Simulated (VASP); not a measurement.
# I (Fm-3m) in VASP: notebook

I is run at these levels: PBE; tasks: single point, relaxation of cell and atoms.

All numbers are computed with VASP 6.6.1; they aren't measurements. Logs are shortened: lines on timing, memory, paths and dates and some standing lists are left out, and cuts for length are marked.

## (1) The cell of the first run

It takes space group Fm-3m (No. 225, cubic). Conventional cell: a = 5.018 Å, b = 5.018 Å, c = 5.018 Å, α = 90.00°, β = 90.00°, γ = 90.00°. Within 4.7 Å of I (site symmetry m-3m) lie 12 I at 3.55 Å.

## (2) Single point, PBE (31.58 Å³/atom)

Input file INCAR:

```
ALGO = Normal
EDIFF = 1E-6
ENCUT = 500
GGA = PE
GGA_COMPAT = False
ISIF = 2
ISMEAR = -1
LASPH = True
LCHARG = True
LELF = True
LREAL = False
LVHAR = True
LWAVE = False
NBANDS = 10
NELM = 120
PREC = Accurate
SIGMA = 0.08
```

Input file KPOINTS:

```
k-points
0
Gamma
  13 13 13
```

Input file POSCAR:

```
I
1.0
    0.0000000000      2.5088859608      2.5088859608
    2.5088859608      0.0000000000      2.5088859608
    2.5088859608      2.5088859608      0.0000000000
I
1
Direct
    0.0000000000      0.0000000000      0.0000000000
```

Potentials or basis: VASP PAW PBE potentials, release 64 (I).

Launch:

```console
$ cat potpaw_PBE.64/I/POTCAR > POTCAR
$ mpirun -np 1 vasp_std > vasp.out
```

OUTCAR:

```text
EDIFF = 1E-6
   ENCUT = 500
   GGA = PE
   ISIF = 2
   ISMEAR = -1
   LASPH = True
   LREAL = False
   NELM = 120
   PREC = Accurate

 ion  position               nearest neighbor table
   1  0.000  0.000  0.000-

  LATTYP: Found a face centered cubic cell.
 ALAT       =     5.0177719216

  Lattice vectors:

 A1 = (   0.0000000000,   2.5088859608,   2.5088859608)
 A2 = (   2.5088859608,   0.0000000000,   2.5088859608)
 A3 = (   2.5088859608,   2.5088859608,   0.0000000000)

Analysis of symmetry for initial positions (statically):
=====================================================================
 Subroutine PRICEL returns:
 Original cell was already a primitive cell.

 Routine SETGRP: Setting up the symmetry group for a
 face centered cubic supercell.

 Subroutine GETGRP returns: Found 48 space group operations
 (whereof 48 operations were pure point group operations)
 out of a pool of 48 trial point group operations.

The static configuration has the point symmetry O_h .

Analysis of symmetry for dynamics (positions and initial velocities):
=====================================================================
 Subroutine PRICEL returns:
 Original cell was already a primitive cell.

 Routine SETGRP: Setting up the symmetry group for a
 face centered cubic supercell.

 Subroutine GETGRP returns: Found 48 space group operations
 (whereof 48 operations were pure point group operations)
 out of a pool of 48 trial point group operations.

The dynamic configuration has the point symmetry O_h .

 Subroutine INISYM returns: Found 48 space group operations
 (whereof 48 operations are pure point group operations),
 and found     1 'primitive' translations

----------------------------------------------------------------------------------------

                                     Primitive cell

  volume of cell :      31.5844

  direct lattice vectors                    reciprocal lattice vectors
     0.000000000  2.508885961  2.508885961    -0.199291641  0.199291641  0.199291641
     2.508885961  0.000000000  2.508885961     0.199291641 -0.199291641  0.199291641
     2.508885961  2.508885961  0.000000000     0.199291641  0.199291641 -0.199291641

  length of vectors
     3.548100552  3.548100552  3.548100552     0.345183248  0.345183248  0.345183248

  position of ions in fractional coordinates (direct lattice)
     0.000000000  0.000000000  0.000000000

  ion indices of the primitive-cell ions
   primitive index   ion index
                 1           1

----------------------------------------------------------------------------------------

 KPOINTS: k-points

Automatic generation of k-mesh.
 Grid dimensions read from file:
 generate k-points for:   13   13   13

 Generating k-lattice:

  Cartesian coordinates                     Fractional coordinates (reciprocal lattice)
    -0.015330126  0.015330126  0.015330126     0.076923077  0.000000000  0.000000000
     0.015330126 -0.015330126  0.015330126     0.000000000  0.076923077  0.000000000
     0.015330126  0.015330126 -0.015330126     0.000000000  0.000000000  0.076923077

  Length of vectors
     0.026552558  0.026552558  0.026552558

  Shift w.r.t. Gamma in fractional coordinates (k-lattice)
     0.000000000  0.000000000  0.000000000

 Subroutine IBZKPT returns following result:
 ===========================================

 Found     84 irreducible k-points:

 Following reciprocal coordinates:
            Coordinates               Weight
  0.000000  0.000000  0.000000      1.000000
  0.076923  0.000000  0.000000      8.000000
  0.153846  0.000000  0.000000      8.000000
  0.230769  0.000000  0.000000      8.000000
  0.307692  0.000000  0.000000      8.000000
  0.384615  0.000000  0.000000      8.000000
[... 16 lines left out ...]
  0.384615  0.153846  0.000000     24.000000
  0.461538  0.153846  0.000000     24.000000
 [... further k-points ...]
   k-points           NKPTS =     84   k-points in BZ     NKDIM =     84   number of bands    NBANDS=     10
   number of dos      NEDOS =    301   number of ions     NIONS =      1
   total plane-waves  NPLWV =  21952
   dimension x,y,z NGX =    28 NGY =   28 NGZ =   28
   dimension x,y,z NGXF=    56 NGYF=   56 NGZF=   56
   ions per type =               1
   NGX,Y,Z   is equivalent  to a cutoff of  13.12, 13.12, 13.12 a.u.
   NGXF,Y,Z  is equivalent  to a cutoff of  26.24, 26.24, 26.24 a.u.
 SYSTEM =  unknown system
   PREC   = accura    normal or accurate (medium, high low for compatibility)
   ISTART =      0    job   : 0-new  1-cont  2-samecut
   ICHARG =      2    charge: 1-file 2-atom 10-const
   ISPIN  =      1    spin polarized calculation?
   LNONCOLLINEAR =      F non collinear calculations
   LSORBIT =      F    spin-orbit coupling
   LASPH  =      T    aspherical Exc in radial PAW
   ENCUT  =  500.0 eV  36.75 Ry    6.06 a.u.   6.47  6.47  6.47*2*pi/ulx,y,z
   NELM   =    120;   NELMIN=  2; NELMDL= -5     # of ELM steps
   EDIFF  = 0.1E-05   stopping-criterion for ELM
   LREAL  =      F    real-space projection
   EDIFFG = 0.1E-04   stopping-criterion for IOM
   NSW    =      0    number of steps for IOM
   IBRION =     -1    ionic relax: 0-MD 1-quasi-New 2-CG
   NFREE  =      0    steps in history (QN), initial steepest desc. (CG)
   ISIF   =      2    stress and relaxation
   ISYM   =      2    0-nonsym 1-usesym 2-fastsym
   POTIM  = 0.5000    time-step for ionic-motion
   TEBEG  =    0.0;   TEEND  =   0.0 temperature during run
   PSTRESS=    0.0 pullay stress
   NELECT =       7.0000    total number of electrons
   NUPDOWN=      -1.0000    fix difference up-down
   EMIN   =  10.00;   EMAX   =-10.00  energy-range for DOS
   EFERMI =   0.00;   METHOD = LEGACY
   ISMEAR =    -1;   SIGMA  =   0.08  broadening in eV -4-tet -1-fermi 0-gaus
   EFERMI_NEDOS =   21; number of points for ismear=-14 and -15
   IALGO  =     38    algorithm
   IMIX   =      4    mixing-type and parameters
     AMIX     =   0.40;   BMIX     =  1.00
     AMIX_MAG =   1.60;   BMIX_MAG =  1.00
  volume/ion in A,a.u.               =      31.58       213.14
  Fermi-wavevector in a.u.,A,eV,Ry     =   0.990718  1.872185 13.354412  0.981522
  Thomas-Fermi vector in A             =   2.122408
   LORBIT       =      0    0 simple, 1 ext, 2 COOP (PROOUT), +10 PAW based schemes
   GGA     = PE    functional components
   LHFCALC =     F    Hartree Fock is set to
   AEXX    =    0.0000 exact exchange contribution
   IVDW    =     0    specifies the selected vdW correction
   LEPSILON=     F    determine dielectric tensor
   LRPA    =     F    only Hartree local field effects (RPA)
 non-spin polarized calculation
  energy-cutoff  :      500.00
  volume of cell :       31.58
 maximum number of plane-waves:       821
 NGX is ok and might be reduce to    28

 number of electron       7.0000000 magnetization

 Free energy of the ion-electron system (eV)
  ---------------------------------------------------
  ext. energy  EPLUGINS =         0.00000000
  ---------------------------------------------------
  free energy    TOTEN  =        -1.02180688 eV

  energy without entropy =       -0.99458902  energy(sigma->0) =       -1.00819795

 E-fermi :   5.8429     XC(G=0):  -9.5921

 val. band max:        5.8072449509   @ k =   0.3077   0.1538   0.0000
 cond. band min:       5.8638469913   @ k =   0.4615   0.0769   0.0000
 fundamental gap:      0.0566020404
 Fermi energy:         5.8428621616

 k-point     1 :       0.0000    0.0000    0.0000
  band No.  band energies     occupation
      1      -8.2755      2.00000
      2       7.0635      0.00000
      3       7.0635      0.00000
      4       7.0636      0.00000
      5      13.6649      0.00000
      6      15.4610      0.00000
      7      15.4610      0.00000
      8      15.4610      0.00000
      9      17.4217      0.00000
     10      19.5661      0.00000

 k-point     2 :       0.0769    0.0000    0.0000
  band No.  band energies     occupation
      1      -8.1997      2.00000
      2       6.4951      0.00058
      3       7.0026      0.00000
      4       7.0026      0.00000
      5      14.0073      0.00000
      6      15.1169      0.00000
      7      15.6057      0.00000
      8      15.6057      0.00000
      9      18.2781      0.00000
     10      18.9214      0.00000

 k-point     3 :       0.1538    0.0000    0.0000
  band No.  band energies     occupation
      1      -7.9782      2.00000
      2       5.2020      1.99934
      3       6.8425      0.00001
      4       6.8425      0.00001
      5      13.7909      0.00000
      6      15.8072      0.00000
      7      15.8945      0.00000
      8      15.8945      0.00000
      9      18.2175      0.00000
     10      18.2175      0.00000

 k-point     4 :       0.2308    0.0000    0.0000
  band No.  band energies     occupation
      1      -7.6320      2.00000
      2       3.7203      2.00000
      3       6.6358      0.00010
      4       6.6358      0.00010
      5      13.2373      0.00000
      6      15.8542      0.00000
      7      15.8542      0.00000
      8      17.1873      0.00000
      9      18.3265      0.00000
     10      18.3266      0.00000

 k-point     5 :       0.3077    0.0000    0.0000
  band No.  band energies     occupation
      1      -7.2057      2.00000
      2       2.3376      2.00000
      3       6.4360      0.00120
      4       6.4360      0.00120
      5      12.8130      0.00000
      6      15.4550      0.00000
      7      15.4550      0.00000
      8      17.5098      0.00000
      9      19.1684      0.00000
     10      19.2817      0.00000

 k-point     6 :       0.3846    0.0000    0.0000
  band No.  band energies     occupation
      1      -6.7845      2.00000
      2       1.2423      2.00000
      3       6.2829      0.00813
      4       6.2829      0.00813
      5      12.5414      0.00000
      6      15.0815      0.00000
      7      15.0815      0.00000
      8      17.0520      0.00000
      9      20.6655      0.00000
     10      20.6741      0.00000

 k-point     7 :       0.4615    0.0000    0.0000
  band No.  band energies     occupation
      1      -6.5061      2.00000
      2       0.6178      2.00000
      3       6.2009      0.02252
      4       6.2009      0.02252
      5      12.4107      0.00000
      6      14.8768      0.00000
      7      14.8768      0.00000
      8      16.7890      0.00000
      9      22.0007      0.00000
     10      22.2835      0.00000

 k-point     8 :       0.0769    0.0769    0.0000
  band No.  band energies     occupation
      1      -8.1744      2.00000
      2       6.5708      0.00022
      3       6.8473      0.00001
      4       6.8473      0.00001
      5      14.2256      0.00000
      6      14.6514      0.00000
      7      15.8323      0.00000
      8      15.8323      0.00000
      9      18.0397      0.00000
     10      18.4789      0.00000

 k-point     9 :       0.1538    0.0769    0.0000
  band No.  band energies     occupation
      1      -8.0012      2.00000
      2       5.5823      1.92582
      3       6.6160      0.00013
      4       6.7610      0.00002
      5      14.0791      0.00000
      6      14.8489      0.00000
      7      16.1293      0.00000
      8      16.2385      0.00000
      9      17.4098      0.00000
     10      19.2772      0.00000
[... 118 lines left out ...]
 k-point    19 :      -0.0769    0.0769    0.0000
  band No.  band energies     occupation
      1      -8.0752      2.00000
      2       5.8640      0.86885
      3       6.6125      0.00013
      4       7.0296      0.00000
      5      14.4499      0.00000
      6      14.6317      0.00000
      7      15.6932      0.00000
      8      16.1996      0.00000
      9      17.9012      0.00000
     10      18.7945      0.00000

 k-point    20 :       0.1538    0.1538    0.0000
  band No.  band energies     occupation
      1      -7.8784      2.00000
      2       5.4507      1.98525
      3       6.3186      0.00521
      4       6.3186      0.00521
      5      13.5093      0.00000
      6      14.7253      0.00000
      7      16.8113      0.00000
      8      16.8113      0.00000
      9      16.9122      0.00000
     10      19.9793      0.00000

 k-point    21 :       0.2308    0.1538    0.0000
  band No.  band energies     occupation
      1      -7.6206      2.00000
      2       4.4653      2.00000
      3       6.0296      0.17657
      4       6.0949      0.08216
      5      13.1936      0.00000
      6      14.2997      0.00000
      7      16.4425      0.00000
      8      17.2693      0.00000
      9      18.4248      0.00000
     10      19.9876      0.00000

 k-point    22 :       0.3077    0.1538    0.0000
  band No.  band energies     occupation
      1      -7.2561      2.00000
      2       3.2322      2.00000
      3       5.7885      1.32730
      4       5.8072      1.21900
      5      13.0182      0.00000
      6      14.2790      0.00000
      7      16.2110      0.00000
      8      17.1556      0.00000
      9      20.0767      0.00000
     10      20.5363      0.00000

 k-point    23 :       0.3846    0.1538    0.0000
  band No.  band energies     occupation
      1      -6.8413      2.00000
      2       2.0848      2.00000
      3       5.4054      1.99160
      4       5.6863      1.75241
      5      12.7876      0.00000
      6      14.5229      0.00000
      7      16.5418      0.00000
      8      16.6845      0.00000
      9      19.9805      0.00000
     10      21.7161      0.00000

 k-point    24 :       0.4615    0.1538    0.0000
  band No.  band energies     occupation
      1      -6.4758      2.00000
      2       1.2305      2.00000
      3       5.0433      1.99991
      4       5.6825      1.76246
      5      12.6880      0.00000
      6      14.5258      0.00000
      7      16.2170      0.00000
      8      17.6189      0.00000
      9      19.6712      0.00000
     10      23.0384      0.00000

 [... further k-points ...]
[... 5 lines left out ...]
  --------------------------------------------------------------------------------------
  -------------------------------------------------------------------------------------
  Total        0.6490849      0.6490849      0.6490849      0.0000000      0.0000000      0.0000000
  in kB       32.9260274     32.9260274     32.9260274      0.0000000      0.0000000      0.0000000
  external PRESSURE =      32.9260274 kB  Pullay stress =       0.0000000 kB

 VOLUME and BASIS-vectors are now :
 -----------------------------------------------------------------------------
  energy-cutoff  :      500.00
  volume of cell :       31.58
      direct lattice vectors                 reciprocal lattice vectors
     0.000000000  2.508885961  2.508885961    -0.199291641  0.199291641  0.199291641
     2.508885961  0.000000000  2.508885961     0.199291641 -0.199291641  0.199291641
     2.508885961  2.508885961  0.000000000     0.199291641  0.199291641 -0.199291641

 POSITION                                       TOTAL-FORCE (eV/Angst)
 -----------------------------------------------------------------------------------
      0.00000      0.00000      0.00000         0.000000      0.000000     -0.000000
 -----------------------------------------------------------------------------------
    total drift:                                0.000000      0.000000      0.000000

  FREE ENERGIE OF THE ION-ELECTRON SYSTEM (eV)
  ---------------------------------------------------
  free  energy   TOTEN  =        -1.0218068769 eV

  energy  without entropy=       -0.9945890196  energy(sigma->0) =       -1.00819795
```

Run time: 32 s. Hardware: 1 thread of Intel Xeon 8481C, shared host; peak memory 0.17 GiB.

What came out:

| Property | Result |
| --- | --- |
| Free energy | -1.0218 eV |
| Pressure | 3.3 GPa |
| Band gap on the k mesh | zero (an odd number of electrons rules out a gap without spin polarisation) |

Levels at points of the mesh, in eV from the Fermi level:
| k point | band 1 | band 2 | band 3 | band 4 | band 5 | band 6 | band 7 | band 8 |
| --- | --- | --- | --- | --- | --- | --- | --- | --- |
| (0.00, 0.00, 0.00) | -14.12 | 1.22 | 1.22 | 1.22 | 7.82 | 9.62 | 9.62 | 9.62 |

Caveat: the cell stands under pressure; spin-orbit coupling is left out, which moves the levels of the heavy elements; an odd number of electrons without spin polarisation forces a metal; a magnetic or distorted state may lie lower.

## (3) Relaxation of cell and atoms, PBE, target pressure 3.4 GPa, at which the enthalpy is minimised

Input file INCAR:

```
SYSTEM = I
PREC = Accurate
ENCUT = 500
EDIFF = 1E-7
ISMEAR = -1
SIGMA = 0.08
LREAL = .FALSE.
LASPH = .TRUE.
NELM = 120
ALGO = Normal
ISIF = 3
LWAVE = .FALSE.
LCHARG = .FALSE.
GGA = PE
IBRION = 2
NSW = 60
EDIFFG = -0.005
PSTRESS = 34.0
GGA_COMPAT = .FALSE.
NELMIN = 4
```

Input file KPOINTS:

```
regular mesh
0
G
  13 13 13
  0 0 0
```

POSCAR is that of step 2.

Potentials or basis: VASP PAW PBE potentials, release 64 (I).

Launch:

```console
$ cat potpaw_PBE.64/I/POTCAR > POTCAR
$ mpirun -np 1 vasp_std > vasp.out
```

It took 33 s on 1 thread of Intel Xeon 8481C, shared host; peak memory 0.17 GiB.

Results (log left out):

```yaml
Free_energy: -1.0202 eV
Relaxed_volume: 31.51 Å³/atom
Relaxed_cell: a = 3.545 Å, b = 3.545 Å, c = 3.545 Å, α = 60.00°, β = 60.00°, γ = 60.00°
Space_group_after_relaxing_to_0.1_Å: Fm-3m (No. 225)
Energy_change_on_relaxing_the_run_minimises_the_enthalpy: +1.6 meV/atom
Ionic_steps: 2
Pressure_after_relaxing: 3.4 GPa
Band_gap_on_the_k_mesh: zero (an odd number of electrons rules out a gap without spin polarisation)
```

Step by step:
| step | energy change (eV) | largest force (eV/Å) | pressure (GPa) | volume (Å³) |
| --- | --- | --- | --- | --- |
| 1 | 0.0000 | 0.0000 | 3.32 | 31.58 |
| 2 | 0.0016 | 0.0000 | 3.41 | 31.51 |

Final structure:
```
I
1.0
     0.00000    2.50690    2.50690
     2.50690    0.00000    2.50690
     2.50690    2.50690    0.00000
I
1
Direct
  0.00000 0.00000 0.00000
```

Levels at points of the mesh, in eV from the Fermi level:
```csv
k point,band 1,band 2,band 3,band 4,band 5,band 6,band 7
"(0.00, 0.00, 0.00)",-14.14,1.23,1.23,1.23,7.84,9.62,9.62
```

Caveat: the cell is relaxed towards a set pressure, so the run minimises the enthalpy, not the energy; spin-orbit coupling is left out, which moves the levels of the heavy elements; an odd number of electrons without spin polarisation forces a metal; a magnetic or distorted state may lie lower.

The gap in the log of VASP goes by the Fermi energy; the results here count the filled bands.